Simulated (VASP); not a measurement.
Set up this calculation in VASP 6.6.1, as the native input.

```yaml
Task: single point
Functional: PBEsol
Potentials_or_basis: VASP PAW PBE potentials, release 64 (Mn_pv)
Cutoff: 520 eV
k_mesh: 21 × 21 × 7
Occupations: gaussian, width 0.1 eV
Spin: no spin polarisation
Dipole_correction: no
Further_INCAR_settings: ALGO = Fast; EDIFF = 1e-07; NBANDS = 26
```

The structure of Mn lies in POSCAR:

```
Mn
1.0
    2.4473408124      0.0000000000      0.0000000000
   -1.2236704062      2.1194593152      0.0000000000
    0.0000000000      0.0000000000      5.9897622226
Mn
3
Direct
    0.0000000000      0.0000000000      0.0000000000
    0.3333333333      0.6666666667      0.3333333333
    0.6666666667      0.3333333333      0.6666666667
```

This isn't the form of Mn at room conditions, which is a 58-atom cubic cell.

The input as run:

INCAR

```
PREC = Accurate
ENCUT = 520
EDIFF = 1E-7
ISMEAR = 0
SIGMA = 0.1
LREAL = False
LASPH = True
NELM = 80
ALGO = Fast
ISIF = 2
LWAVE = False
LCHARG = False
GGA = PS
NBANDS = 26
```

KPOINTS

```
regular mesh
0
Gamma
  21 21 7
```

Potentials or basis: VASP PAW PBE potentials, release 64 (Mn_pv).

Launch:

```sh
$ cat potpaw_PBE.64/Mn_pv/POTCAR > POTCAR
$ mpirun -np 1 vasp_std > vasp.out
```

Results of the run:

- Pressure: -0.1 GPa
- Band gap on the k mesh: zero (an odd number of electrons rules out a gap without spin polarisation)

Caveat: the PAW data sets were made with another functional, which shifts forces and pressure a little; the run has no spin polarisation.

Run time: 3.4 min on 1 thread of Intel Xeon 8259CL (shared host), peak memory 0.28 GiB.
